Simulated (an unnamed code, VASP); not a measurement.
## Cu in VASP and in the unnamed code

```
Cu
1.0
     0.00000    1.75882    1.75882
     1.75882    0.00000    1.75882
     1.75882    1.75882    0.00000
Cu
1
Direct
  0.00000 0.00000 0.00000
```

Alike in both runs: task single point; functional LDA; k mesh 12 × 12 × 12; occupations fermi-dirac, width 0.1 eV; no spin polarisation.

|  | VASP | unnamed code |
| --- | --- | --- |
| version | VASP 6.6.1 | unnamed code |
| potentials or method | VASP PAW LDA potentials, release 64 (Cu), cutoff 520 eV | plane waves (420 eV) with PAW, scalar-relativistic |
| valence electrons in the cell | 11 | 19 |

|  | VASP | unnamed code | unnamed code less VASP |
| --- | --- | --- | --- |
| pressure (GPa) | 1.0 | 0.1 | -0.86 |

LDA's correlation is that of Perdew and Zunger in VASP and of Perdew and Wang (1992) in the unnamed code. VASP's potentials hold 11 valence electrons a cell and the unnamed code's 19, so a difference there can come from the potentials and not from the codes.

Cost of the runs:

- unnamed code: 1.1 s of wall time on 2 threads of an Arm Neoverse N1, started by `dft run input.yaml --threads 2 --pin off --max-ram 5120MiB --backend cpu --events-out ev --progress --plain --runs-dir out`.

Each run was timed once on a host shared with other jobs, which can slow it. A time includes anything else that the run computed. The unnamed code was a development build.
